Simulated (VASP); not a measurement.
Sn32O64F (a cell with a defect), 97 atoms in the cell. The cell holds a defect, 97 atoms: a = 11.626 Å, b = 11.626 Å, c = 13.654 Å, α = 54.04°, β = 54.04°, γ = 71.92°. 

* Program: VASP 6.6.1
* Task: single point
* Functional: PBE
* Potentials or basis: VASP PAW PBE potentials, release 64 (Sn_d, O, F)
* Cutoff: 520 eV
* k mesh: 1 × 1 × 1
* Occupations: fermi-dirac, width 0.01 eV
* Spin: collinear spin
* Fixed moment: 1 μB
* Dipole correction: no
* Further INCAR settings: LREAL = Auto; ALGO = Normal; EDIFF = 1e-06; NBANDS = 478

Potentials or basis: VASP PAW PBE potentials, release 64 (Sn_d, O, F).

The run is started by

```sh
$ cat potpaw_PBE.64/Sn_d/POTCAR potpaw_PBE.64/O/POTCAR potpaw_PBE.64/F/POTCAR > POTCAR
$ mpirun -np 1 vasp_gam > vasp.out
```

Hardware: 1 × NVIDIA H100 80GB with 1 thread of AMD EPYC 7R13 Processor (Zen 3), on a shared host.

How long does it take, and how much memory?

Run time: 8.4 min on 1 × NVIDIA H100 80GB with 1 thread of AMD EPYC 7R13 Processor (Zen 3) (shared host), peak memory 2.5 GiB. Counts: scf iterations 20, k points 1.
